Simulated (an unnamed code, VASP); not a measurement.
## AlGaAs2: VASP beside the unnamed code

```
Al Ga As
1.0
     2.00427    1.15717    6.54431
    -2.00427    1.15717    6.54431
     0.00000   -2.31433    6.54431
Al Ga As
1 1 2
Direct
  0.00996 0.00996 0.00996
  0.50013 0.50013 0.50013
  0.12500 0.12500 0.12500
  0.62509 0.62509 0.62509
```

Alike in both runs: task single point; functional PBEsol; k mesh 12 × 12 × 12; occupations gaussian, width 0.05 eV; no spin polarisation.

```csv
,VASP,unnamed code
version,VASP 6.6.1,unnamed code
potentials or method,"VASP PAW PBE potentials, release 64 (Al, Ga_d, As)","scalar-relativistic, plane waves, PAW"
plane-wave cutoff (eV),500,420
valence electrons in the cell,26,46
```

```csv
,VASP,unnamed code,unnamed code less VASP
gap on the k mesh at the Fermi level (eV),0.38,0.37,-0.013
least direct gap on the mesh (eV),0.38,0.37,-0.013
pressure (GPa),0.9,0.7,-0.21
"traceless stress, the component that is largest in VASP (GPa)",4.30,4.21,-0.087
rms of the force components (eV/Å),1.035,1.024,-0.0104
```

VASP's potentials were made for PBE, not for PBEsol. Atom by atom the forces differ by 0.012 eV/Å (rms over components). VASP's potentials hold 26 valence electrons a cell and the unnamed code's 46, so a difference there can come from the potentials and not from the codes.

How long it took:

- unnamed code: 9.5 s of wall time on 2 threads of an Intel Xeon 6975P-C (Granite Rapids), started by `dft run input.yaml --threads 2 --pin off --max-ram 5120MiB --backend cpu --events-out ev --progress --plain --runs-dir out`.

Each time is that of a single run on a host shared with other jobs, which can slow it. A time includes anything else that the run computed. The unnamed code was a development build.
